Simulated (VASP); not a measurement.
Wanted: the native input for a VASP 6.6.1 run.

```
Task                   : single point
Functional             : PBE
Potentials or basis    : VASP PAW PBE potentials, release 64 (W_sv, C)
Cutoff                 : 600 eV
k mesh                 : 8 × 8 × 7
Occupations            : fermi-dirac, width 0.05 eV
Spin                   : no spin polarisation
Dipole correction      : no
Further INCAR settings : ALGO = Normal; EDIFF = 1e-06; NBANDS = 16
```

The structure of WC lies in POSCAR:

```
WC
1.0
    2.9065000000      0.0000000000      0.0000000000
   -1.4532500000      2.5171028400      0.0000000000
    0.0000000000      0.0000000000      2.8366000000
W C
1 1
Direct
    0.0000000000      0.0000000000      0.0000000000
    0.6666666667      0.3333333333      0.5000000000
```

These files were run (other wordings do the same):

INCAR

```
  PREC = Accurate
  ENCUT = 600
  EDIFF = 1E-6
  ISMEAR = -1
  SIGMA = 0.05
  LREAL = F
  LASPH = T
  NELM = 120
  ALGO = Normal
  ISIF = 2
  LWAVE = F
  LCHARG = F
  GGA = PE
  NBANDS = 16
  GGA_COMPAT = F
```

KPOINTS

```
regular mesh
0
Gamma
  8 8 7
```

Potentials or basis: VASP PAW PBE potentials, release 64 (W_sv, C).

Run with:

```console
$ cat potpaw_PBE.64/W_sv/POTCAR potpaw_PBE.64/C/POTCAR > POTCAR
$ mpirun -np 1 vasp_std > vasp.out
```

Results of the run:

```yaml
Pressure: 6.6 GPa
Band_gap_on_the_k_mesh: zero (bands 9 and 10 overlap by 0.94 eV)
```

Caveat: the cell stands under pressure; spin-orbit coupling is left out, which moves the levels of the heavy elements.

Run time: 6.5 s on 1 thread of Intel Xeon 8481C, with other jobs on the host, peak memory 0.15 GiB.
